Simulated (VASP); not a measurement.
# Al (Fm-3m) in VASP: single point with PBE+D4

Aim: the single point of Al with PBE+D4.

All numbers are computed with VASP 6.6.1; they aren't measurements. Logs are shortened: lines on timing, memory, paths and dates and some standing lists are left out, and cuts for length are marked.

## Step 1: The cell of the first run

It takes space group Fm-3m (No. 225, cubic). Conventional cell: a = 3.985 Å, b = 3.985 Å, c = 3.985 Å, α = 90.00°, β = 90.00°, γ = 90.00°. Al (site symmetry m-3m) has 12 Al at 2.82 Å within 3.7 Å.

## Step 2: Single point, PBE+D4

INCAR

```
SYSTEM = Al
ALGO = Normal ; EDIFF = 1E-6
ENCUT = 500 ; GGA = PE
GGA_COMPAT = .FALSE. ; ISIF = 2
ISMEAR = 0 ; IVDW = 13
LASPH = .TRUE. ; LCHARG = .FALSE.
LREAL = .FALSE. ; LWAVE = .FALSE.
NBANDS = 8 ; NELM = 120
PREC = Accurate ; SIGMA = 0.1
```

KPOINTS

```
k-points
0
G
  18 18 18
  0 0 0
```

POSCAR

```
Al
1.0
    0.0000000000      1.9926309816      1.9926309816
    1.9926309816      0.0000000000      1.9926309816
    1.9926309816      1.9926309816      0.0000000000
Al
1
Direct
    0.0000000000      0.0000000000      0.0000000000
```

Potentials or basis: VASP PAW PBE potentials, release 64 (Al).

The run is started by

```sh
$ cat potpaw_PBE.64/Al/POTCAR > POTCAR
$ mpirun -np 1 vasp_std > vasp.out
```

OUTCAR:

```text
SYSTEM = Al
   EDIFF = 1E-6
   ENCUT = 500
   GGA = PE
   ISIF = 2
   ISMEAR = 0
   IVDW = 13
   LASPH = .TRUE.
   LREAL = .FALSE.
   NELM = 120
   PREC = Accurate

 ion  position               nearest neighbor table
   1  0.000  0.000  0.000-

  LATTYP: Found a face centered cubic cell.
 ALAT       =     3.9852619632

  Lattice vectors:

 A1 = (   0.0000000000,   1.9926309816,   1.9926309816)
 A2 = (   1.9926309816,   0.0000000000,   1.9926309816)
 A3 = (   1.9926309816,   1.9926309816,   0.0000000000)

Analysis of symmetry for initial positions (statically):
=====================================================================
 Subroutine PRICEL returns:
 Original cell was already a primitive cell.

 Routine SETGRP: Setting up the symmetry group for a
 face centered cubic supercell.

 Subroutine GETGRP returns: Found 48 space group operations
 (whereof 48 operations were pure point group operations)
 out of a pool of 48 trial point group operations.

The static configuration has the point symmetry O_h .

Analysis of symmetry for dynamics (positions and initial velocities):
=====================================================================
 Subroutine PRICEL returns:
 Original cell was already a primitive cell.

 Routine SETGRP: Setting up the symmetry group for a
 face centered cubic supercell.

 Subroutine GETGRP returns: Found 48 space group operations
 (whereof 48 operations were pure point group operations)
 out of a pool of 48 trial point group operations.

The dynamic configuration has the point symmetry O_h .

 Subroutine INISYM returns: Found 48 space group operations
 (whereof 48 operations are pure point group operations),
 and found     1 'primitive' translations

----------------------------------------------------------------------------------------

                                     Primitive cell

  volume of cell :      15.8238

  direct lattice vectors                    reciprocal lattice vectors
     0.000000000  1.992630982  1.992630982    -0.250924534  0.250924534  0.250924534
     1.992630982  0.000000000  1.992630982     0.250924534 -0.250924534  0.250924534
     1.992630982  1.992630982  0.000000000     0.250924534  0.250924534 -0.250924534

  length of vectors
     2.818005759  2.818005759  2.818005759     0.434614041  0.434614041  0.434614041

  position of ions in fractional coordinates (direct lattice)
     0.000000000  0.000000000  0.000000000

  ion indices of the primitive-cell ions
   primitive index   ion index
                 1           1

----------------------------------------------------------------------------------------

 KPOINTS: k-points

Automatic generation of k-mesh.
 Grid dimensions read from file:
 generate k-points for:   18   18   18

 Generating k-lattice:

  Cartesian coordinates                     Fractional coordinates (reciprocal lattice)
    -0.013940252  0.013940252  0.013940252     0.055555556  0.000000000  0.000000000
     0.013940252 -0.013940252  0.013940252     0.000000000  0.055555556  0.000000000
     0.013940252  0.013940252 -0.013940252     0.000000000  0.000000000  0.055555556

  Length of vectors
     0.024145225  0.024145225  0.024145225

  Shift w.r.t. Gamma in fractional coordinates (k-lattice)
     0.000000000  0.000000000  0.000000000

 Subroutine IBZKPT returns following result:
 ===========================================

 Found    195 irreducible k-points:

 Following reciprocal coordinates:
            Coordinates               Weight
  0.000000  0.000000  0.000000      1.000000
  0.055556  0.000000  0.000000      8.000000
  0.111111  0.000000  0.000000      8.000000
  0.166667  0.000000  0.000000      8.000000
  0.222222  0.000000  0.000000      8.000000
  0.277778  0.000000  0.000000      8.000000
[... 16 lines left out ...]
 -0.277778  0.055556  0.000000     24.000000
 -0.222222  0.055556  0.000000     24.000000
 [... further k-points ...]
   k-points           NKPTS =    195   k-points in BZ     NKDIM =    195   number of bands    NBANDS=      8
   number of dos      NEDOS =    301   number of ions     NIONS =      1
   total plane-waves  NPLWV =  13824
   dimension x,y,z NGX =    24 NGY =   24 NGZ =   24
   dimension x,y,z NGXF=    48 NGYF=   48 NGZF=   48
   ions per type =               1
   NGX,Y,Z   is equivalent  to a cutoff of  14.16, 14.16, 14.16 a.u.
   NGXF,Y,Z  is equivalent  to a cutoff of  28.32, 28.32, 28.32 a.u.
 SYSTEM =  Al
   PREC   = accura    normal or accurate (medium, high low for compatibility)
   ISTART =      0    job   : 0-new  1-cont  2-samecut
   ICHARG =      2    charge: 1-file 2-atom 10-const
   ISPIN  =      1    spin polarized calculation?
   LNONCOLLINEAR =      F non collinear calculations
   LSORBIT =      F    spin-orbit coupling
   LASPH  =      T    aspherical Exc in radial PAW
   ENCUT  =  500.0 eV  36.75 Ry    6.06 a.u.   5.14  5.14  5.14*2*pi/ulx,y,z
   NELM   =    120;   NELMIN=  2; NELMDL= -5     # of ELM steps
   EDIFF  = 0.1E-05   stopping-criterion for ELM
   LREAL  =      F    real-space projection
   EDIFFG = 0.1E-04   stopping-criterion for IOM
   NSW    =      0    number of steps for IOM
   IBRION =     -1    ionic relax: 0-MD 1-quasi-New 2-CG
   NFREE  =      0    steps in history (QN), initial steepest desc. (CG)
   ISIF   =      2    stress and relaxation
   ISYM   =      2    0-nonsym 1-usesym 2-fastsym
   POTIM  = 0.5000    time-step for ionic-motion
   TEBEG  =    0.0;   TEEND  =   0.0 temperature during run
   PSTRESS=    0.0 pullay stress
   NELECT =       3.0000    total number of electrons
   NUPDOWN=      -1.0000    fix difference up-down
   EMIN   =  10.00;   EMAX   =-10.00  energy-range for DOS
   EFERMI =   0.00;   METHOD = LEGACY
   ISMEAR =     0;   SIGMA  =   0.10  broadening in eV -4-tet -1-fermi 0-gaus
   EFERMI_NEDOS =   21; number of points for ismear=-14 and -15
   IALGO  =     38    algorithm
   IMIX   =      4    mixing-type and parameters
     AMIX     =   0.40;   BMIX     =  1.00
     AMIX_MAG =   1.60;   BMIX_MAG =  1.00
  volume/ion in A,a.u.               =      15.82       106.78
  Fermi-wavevector in a.u.,A,eV,Ry     =   0.940470  1.777231 12.034138  0.884484
  Thomas-Fermi vector in A             =   2.067885
   LORBIT       =      0    0 simple, 1 ext, 2 COOP (PROOUT), +10 PAW based schemes
   GGA     = PE    functional components
   LHFCALC =     F    Hartree Fock is set to
   AEXX    =    0.0000 exact exchange contribution
   IVDW    =    13    specifies the selected vdW correction
   LEPSILON=     F    determine dielectric tensor
   LRPA    =     F    only Hartree local field effects (RPA)
 non-spin polarized calculation
 Gauss-broadening in eV      SIGMA  =   0.10
  energy-cutoff  :      500.00
  volume of cell :       15.82
 maximum number of plane-waves:       419
 NGX is ok and might be reduce to    24

 number of electron       3.0000000 magnetization

 Free energy of the ion-electron system (eV)
  ---------------------------------------------------
  ext. energy  EPLUGINS =         0.00000000
  ---------------------------------------------------
  free energy    TOTEN  =        -3.73752138 eV

  energy without entropy =       -3.73457193  energy(sigma->0) =       -3.73604665

 E-fermi :   8.4390     XC(G=0): -10.3489

 val. band max:        8.4189894688   @ k =   0.5000   0.4444   0.0556
 cond. band min:       8.4390480088   @ k =  -0.4444   0.3333   0.1111
 fundamental gap:      0.0200585400
 Fermi energy:         8.4390010766

 k-point     1 :       0.0000    0.0000    0.0000
  band No.  band energies     occupation
      1      -2.9830      2.00000
      2      21.2978      0.00000
      3      21.2978      0.00000
      4      21.2978      0.00000
      5      23.1123      0.00000
      6      23.1123      0.00000
      7      23.1123      0.00000
      8      25.2164      0.00000

 k-point     2 :       0.0556    0.0000    0.0000
  band No.  band energies     occupation
      1      -2.8968      2.00000
      2      19.8015      0.00000
      3      21.0217      0.00000
      4      21.0217      0.00000
      5      23.5251      0.00000
      6      23.5251      0.00000
      7      23.6182      0.00000
      8      26.1450      0.00000

 k-point     3 :       0.1111    0.0000    0.0000
  band No.  band energies     occupation
      1      -2.6383      2.00000
      2      17.5363      0.00000
      3      20.5347      0.00000
      4      20.5347      0.00000
      5      23.6374      0.00000
      6      24.3962      0.00000
      7      24.3962      0.00000
      8      26.7665      0.00000

 k-point     4 :       0.1667    0.0000    0.0000
  band No.  band energies     occupation
      1      -2.2086      2.00000
      2      15.2477      0.00000
      3      20.0966      0.00000
      4      20.0966      0.00000
      5      23.4513      0.00000
      6      25.0038      0.00000
      7      25.0038      0.00000
      8      26.1015      0.00000

 k-point     5 :       0.2222    0.0000    0.0000
  band No.  band energies     occupation
      1      -1.6092      2.00000
      2      13.0352      0.00000
      3      19.7710      0.00000
      4      19.7710      0.00000
      5      23.2643      0.00000
      6      24.1346      0.00000
      7      24.1346      0.00000
      8      27.1315      0.00000
[... 177 lines left out ...]
 k-point    22 :      -0.3333    0.0556    0.0000
  band No.  band energies     occupation
      1       0.5099      2.00000
      2       8.3919      1.49487
      3      17.8084      0.00000
      4      20.7492      0.00000
      5      20.8144      0.00000
      6      22.2816      0.00000
      7      23.8574      0.00000
      8      26.8029      0.00000

 k-point    23 :      -0.2778    0.0556    0.0000
  band No.  band energies     occupation
      1      -0.4749      2.00000
      2      10.3223      0.00000
      3      17.8272      0.00000
      4      20.7809      0.00000
      5      21.6824      0.00000
      6      23.1607      0.00000
      7      23.8180      0.00000
      8      27.6145      0.00000

 k-point    24 :      -0.2222    0.0556    0.0000
  band No.  band energies     occupation
      1      -1.2964      2.00000
      2      12.3786      0.00000
      3      17.9928      0.00000
      4      20.9135      0.00000
      5      22.7075      0.00000
      6      23.7894      0.00000
      7      24.2604      0.00000
      8      26.5004      0.00000

 [... further k-points ...]

------------------------ aborting loop because EDIFF is reached ----------------------------------------

  DFT-D4 for vdW energy calculation

  Edisp (eV):   -0.35791

  FORCE on cell =-STRESS in cart. coord.  units (eV):
  Direction    XX          YY          ZZ          XY          YZ          ZX
  --------------------------------------------------------------------------------------
  -------------------------------------------------------------------------------------
  Total      -0.00113    -0.00113    -0.00113    -0.00000    -0.00000    -0.00000
  in kB      -0.11430    -0.11430    -0.11430    -0.00000    -0.00000    -0.00000
  external pressure =       -0.11 kB  Pullay stress =        0.00 kB

 VOLUME and BASIS-vectors are now :
 -----------------------------------------------------------------------------
  energy-cutoff  :      500.00
  volume of cell :       15.82
      direct lattice vectors                 reciprocal lattice vectors
     0.000000000  1.992630982  1.992630982    -0.250924534  0.250924534  0.250924534
     1.992630982  0.000000000  1.992630982     0.250924534 -0.250924534  0.250924534
     1.992630982  1.992630982  0.000000000     0.250924534  0.250924534 -0.250924534

 POSITION                                       TOTAL-FORCE (eV/Angst)
 -----------------------------------------------------------------------------------
      0.00000      0.00000      0.00000         0.000000      0.000000      0.000000
 -----------------------------------------------------------------------------------
    total drift:                                0.000000     -0.000000     -0.000000

  FREE ENERGIE OF THE ION-ELECTRON SYSTEM (eV)
  ---------------------------------------------------
  free  energy   TOTEN  =        -4.0954300523 eV

  energy  without entropy=       -4.0924806023  energy(sigma->0) =       -4.09395533
```

It took 8.9 s on 1 thread of Intel Xeon 8481C, shared host; peak memory 0.14 GiB.

Results:

| Item | Value |
| --- | --- |
| Free energy | -4.0954 eV |
| Pressure | 0.0 GPa |
| Band gap on the k mesh | zero (an odd number of electrons rules out a gap without spin polarisation) |
| Dispersion energy per atom | -0.358 eV |

Levels at points of the mesh, in eV from the Fermi level:
```
           k point  band 1  band 2  band 3  band 4  band 5
(0.00, 0.00, 0.00)  -11.42   12.86   12.86   12.86   14.67
(0.50, 0.00, 0.00)   -4.76   -4.43   11.66   11.66   11.87
(0.50, 0.50, 0.00)   -3.02   -1.61    5.27    5.80    5.80
```

The gap in the log of VASP goes by the Fermi energy; the results here count the filled bands.